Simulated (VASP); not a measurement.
Input of a VASP 6.6.1 run:

INCAR

```
ALGO = Normal
EDIFF = 1E-6
ENCUT = 400
GGA = PE
GGA_COMPAT = False
ISIF = 2
ISMEAR = 0
LASPH = True
LCHARG = False
LREAL = False
LWAVE = False
NBANDS = 12
NELM = 120
PREC = Accurate
SIGMA = 0.1
```

Contents of KPOINTS:

```
k-points
0
Gamma
  9 9 9
```

File POSCAR:

```
Zn
1.0
    2.0183635720      1.1653027516      6.6503006090
   -2.0183635720      1.1653027516      6.6503006090
    0.0000000000     -2.3306055032      6.6503006090
Zn
1
Direct
    0.4991340000      0.4991340000      0.4991340000
```

Potentials or basis: VASP PAW PBE potentials, release 64 (Zn).

Launch:

```sh
$ cat potpaw_PBE.64/Zn/POTCAR > POTCAR
$ mpirun -np 1 vasp_std > vasp.out
```

Q: What does it give for the pressure?

A: -0.4 GPa.

Q: What does it give for the band gap on the k mesh?

A: 2.40 eV (least direct gap 2.74 eV).

Stress tensor (GPa, compression positive):
```
-0.56  0.00  0.00
 0.00 -0.56  0.00
 0.00  0.00 -0.11
```

The PBE single point behind this took 51 s of wall time on one MPI rank of Intel Xeon 6975P-C (Granite Rapids). The host was shared with other jobs, which can slow a run.
